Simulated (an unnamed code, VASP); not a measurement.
# Two plane-wave programs on GaN

```xyz
2
Lattice="0.0000 2.2535 2.2535 2.2535 0.0000 2.2535 2.2535 2.2535 0.0000" Properties=species:S:1:pos:R:3 pbc="T T T"
Ga    0.0000    0.0000    0.0000
N     1.1268    1.1268    1.1268
```

Alike in both runs: functional r2SCANh; k mesh 5 × 5 × 5; occupations gaussian, width 0.05 eV; non-collinear spin, spin-orbit coupling.

|  | VASP | unnamed code |
| --- | --- | --- |
| version | VASP 6.6.1 | unnamed code |
| potentials or method | VASP PAW PBE potentials, release 64 (Ga_d, N) | unnamed-code PAW |
| plane-wave cutoff (eV) | 520 | 500 |
| valence electrons in the cell | 18 | 18 |
| task | single point | band structure |

VASP gave:

```
pressure (GPa) : -1.8
```

**Question.** Estimate the unnamed code's values.

**Answer.** Pressure (GPa): -2.7.

VASP's potentials were made for PBE, not for r2SCANh. The functional is the same, so the differences come from potentials, cutoffs and numerics.

The k mesh is coarse, so the values compare programs but aren't converged.

Time and hardware:

|  | VASP | unnamed code |
| --- | --- | --- |
| wall time | not given | 26 min |
| run on | 1 core | 2 threads |
| processor | virtual AMD Turin | Intel Xeon at 2.5 GHz (Skylake/Cascade Lake) |
| launch command | `mpirun -np 1 vasp_ncl > vasp.out` | `dft run input.yaml --threads 2 --pin off --max-ram 5632MiB --backend cpu --events-out ev --progress --plain --runs-dir out` |

Each run was timed once on a host shared with other jobs, which can slow it. A time includes anything else that the run computed. The unnamed code was a development build. These times show the scale of the cost.
